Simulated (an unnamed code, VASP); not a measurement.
## Two plane-wave programs on Co

```
Co
1.0
     2.19326    0.00000    0.00000
     0.00000    2.19326    0.00000
     0.00000    0.00000    2.19326
Co
1
Direct
  0.00000 0.00000 0.00000
```

Alike in both runs: task single point; functional LDA; k mesh 16 × 16 × 16; occupations fermi-dirac, width 0.05 eV; collinear spin.

|  | VASP | unnamed code |
| --- | --- | --- |
| version | VASP 6.6.1 | unnamed code |
| potentials or method | VASP PAW LDA potentials, release 64 (Co_sv) | plane waves (420 eV) with PAW, scalar-relativistic |
| plane-wave cutoff (eV) | 690 | 420 |
| valence electrons in the cell | 17 | 17 |

The unnamed code gave:

| Item | Value |
| --- | --- |
| pressure (GPa) | 19.7 |
| net moment per atom (μB) | 1.42 |
| size of the moment on the site where the two differ most (μB) | 1.40 |

What did VASP give for the same quantities?

Pressure (GPa): 18.2; net moment per atom (μB): 1.38; size of the moment on the site where the two differ most (μB): 1.36.

The unnamed code warns that its potentials were made for another functional, while VASP's fit it. LDA's correlation is that of Perdew and Zunger in VASP and of Perdew and Wang (1992) in the unnamed code. Site moments also hang on the region over which each program counts them.

Cost of the runs:

- unnamed code: 2.7 s of wall time on 2 threads of an Arm Neoverse V2.

Each time is that of a single run on a host shared with other jobs, which can slow it. A run may also have computed things that aren't shown. The unnamed code was a development build.
